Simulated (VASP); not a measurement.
## SiAg16: single point with PBE

SiAg16, a slab with vacuum:

```xyz
17
Lattice="8.1800 0.0000 0.0000 0.0000 5.7841 0.0000 0.0000 0.0000 16.3381" Properties=species:S:1:pos:R:3 pbc="T T T"
Ag    2.0450    1.4460    1.0000
Ag    6.1350    1.4460    1.0000
Ag    2.0450    4.3381    1.0000
Ag    6.1350    4.3381    1.0000
Ag    2.3958    0.3582    3.4334
Ag    3.0728    3.3515    3.2010
Ag   -0.3162    2.8635    2.7113
Ag    6.3721    2.1315    5.1957
Ag   -0.6813   -1.5007    7.2202
Ag    5.1633    0.9619    7.3771
Ag    0.7276    1.0502    6.0191
Ag    5.2060    3.4785    8.4768
Ag    2.2589   -1.8982   10.2482
Ag    3.6206   -4.1763    9.5138
Ag    0.8840    0.9063    8.8079
Ag    3.0795   -1.5048    6.2822
Si    2.7229   -0.1734    8.3193
```

```
Program             : VASP 6.6.1
Task                : single point
Functional          : PBE
Potentials or basis : VASP PAW PBE potentials, release 64 (Ag, Si)
Cutoff              : 520 eV
k mesh              : 2 × 3 × 1
Occupations         : fermi-dirac, width 0.1 eV
Spin                : no spin polarisation
```

The largest force is 3.052 eV/Å. The band gap on the k mesh is zero (bands 90 and 91 overlap by 0.29 eV).

Forces on the atoms (eV/Å):
```
Ag  -0.091  0.366  0.190
Ag   0.029 -0.001  0.302
Ag  -0.343  0.233 -0.037
Ag   0.028 -0.026  0.298
Ag  -0.038 -0.148  0.378
Ag  -0.094 -0.416  0.682
Ag   0.352 -0.205 -0.091
Ag   0.361  0.308 -0.035
Ag   0.107  0.279 -0.238
Ag   0.253 -0.705 -0.139
Ag  -0.094 -0.155 -0.193
Ag  -0.173  0.709 -0.416
Ag   0.165  0.347 -0.677
Ag  -0.220  0.551  0.777
Ag  -2.117  1.070  0.422
Ag   0.022  0.108 -0.503
Si   1.853 -2.316 -0.720
```

Levels at points of the mesh, in eV from the Fermi level:
```tsv
k point	band 86	band 87	band 88	band 89	band 90	band 91	band 92	band 93	band 94	band 95
(0.00, 0.00, 0.00)	-1.36	-0.90	-0.56	-0.29	-0.05	0.52	0.75	1.11	1.59	1.68
(0.50, 0.00, 0.00)	-1.25	-0.99	-0.61	-0.14	0.23	0.71	1.15	1.43	1.57	1.76
```

It took 12 min on 1 thread of Intel(R) Xeon(R) Platinum 8259CL CPU @ 2.50GHz (Skylake/Cascade Lake), on a shared host, peak memory 0.83 GiB.

Caveat: the k points lie up to 0.38 Å⁻¹ apart; the atoms stand as in a frame of molecular dynamics; there is no dipole correction, which matters where the two faces differ.
